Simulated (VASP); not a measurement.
Wanted: the native input for a VASP 6.6.1 run.

- Task: single point
- Functional: PBEsol
- Potentials or basis: VASP PAW PBE potentials, release 64 (Pt)
- Cutoff: 500 eV
- k mesh: 18 × 18 × 10
- Occupations: gaussian, width 0.1 eV
- Spin: no spin polarisation
- Dipole correction: no
- Further INCAR settings: ALGO = Normal; EDIFF = 1e-06; NBANDS = 17

The structure of Pt lies in POSCAR:

```
Pt
1.0
    2.7252415972      0.0000000000      0.0000000000
   -1.3626207986      2.3601284547      0.0000000000
    0.0000000000      0.0000000000      4.7058832318
Pt
2
Direct
    0.3333333333      0.6666666667      0.2500000000
    0.6666666667      0.3333333333      0.7500000000
```

This isn't the form of Pt at room conditions, which is fcc.

One way to write it, as run:

INCAR

```
SYSTEM = Pt
ALGO = Normal
EDIFF = 1E-6
ENCUT = 500
GGA = PS
GGA_COMPAT = .False.
ISIF = 2
ISMEAR = 0
LASPH = .True.
LCHARG = .False.
LREAL = .False.
LWAVE = .False.
NBANDS = 17
NELM = 120
PREC = Accurate
SIGMA = 0.1
```

KPOINTS

```
k-points
0
Gamma
  18 18 10
  0 0 0
```

Potentials or basis: VASP PAW PBE potentials, release 64 (Pt).

Command:

```sh
$ cat potpaw_PBE.64/Pt/POTCAR > POTCAR
$ mpirun -np 1 vasp_std > vasp.out
```

Results of the run:

```yaml
Pressure: -0.3 GPa
Band_gap_on_the_k_mesh: zero (bands 10 and 11 overlap by 1.37 eV)
```

Caveat: the PAW data sets were made with another functional, which shifts forces and pressure a little; spin-orbit coupling is left out, which moves the levels of the heavy elements.

It took 66 s on 1 thread of Intel(R) Xeon(R) Platinum 8375C CPU @ 2.90GHz (Ice Lake), on a shared host, peak memory 0.21 GiB.
